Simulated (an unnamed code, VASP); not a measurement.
## Hf in VASP and in the unnamed code

Contents of INCAR:

```
SYSTEM = Hf
PREC = Accurate
ENCUT = 520
EDIFF = 1E-7
ISMEAR = -1
SIGMA = 0.1
LREAL = .FALSE.
LASPH = .TRUE.
NELM = 80
ALGO = Normal
ISIF = 2
LWAVE = .FALSE.
LCHARG = .FALSE.
NBANDS = 11
```

KPOINTS

```
regular mesh
0
G
  13 13 13
  0 0 0
```

The input POSCAR:

```
Hf
1.0
    2.7465581573      0.0000000000      0.0000000000
    0.0000000000      2.7465581573      0.0000000000
    0.0000000000      0.0000000000      2.7465581573
Hf
1
Direct
    0.0000000000      0.0000000000      0.0000000000
```

Input for the unnamed code:

```yaml
crystal:
  lattice:
    - [2.7465581573, 0.0, 0.0]
    - [0.0, 2.7465581573, 0.0]
    - [0.0, 0.0, 2.7465581573]
  atoms:
    - { symbol: Hf, position: [0.0, 0.0, 0.0] }
hamiltonian:
  xc: lda
  pseudopotentials:
    kind: paw
    paw:
      Hf: "pseudopotentials/Hf.paw"
basis:
  ecutwfc: 420
  fft_grid_basis: typed
kpoints:
  mp_grid: { grid: [13, 13, 13], shift: [0, 0, 0] }
magnetization:
  spin_polarized: false
scf:
  occupations: { method: fermi_dirac, width: 0.1 }
  lower_state_search: "off"
output:
  stress: true
```

Alike in both runs: task single point; functional LDA; k mesh 13 × 13 × 13; occupations fermi-dirac, width 0.1 eV; no spin polarisation.

```csv
,VASP,unnamed code
version,VASP 6.6.1,unnamed code
potentials or method,"VASP PAW LDA potentials, release 64 (Hf_pv), cutoff 520 eV","plane waves (420 eV) with PAW, scalar-relativistic"
valence electrons in the cell,10,26
```

|  | VASP | unnamed code | unnamed code less VASP |
| --- | --- | --- | --- |
| pressure (GPa) | 8.9 | 9.0 | +0.06 |

LDA's correlation is that of Perdew and Zunger in VASP and of Perdew and Wang (1992) in the unnamed code. VASP's potentials hold 10 valence electrons a cell and the unnamed code's 26, so a difference there can come from the potentials and not from the codes.

Neither program's run includes spin-orbit coupling.
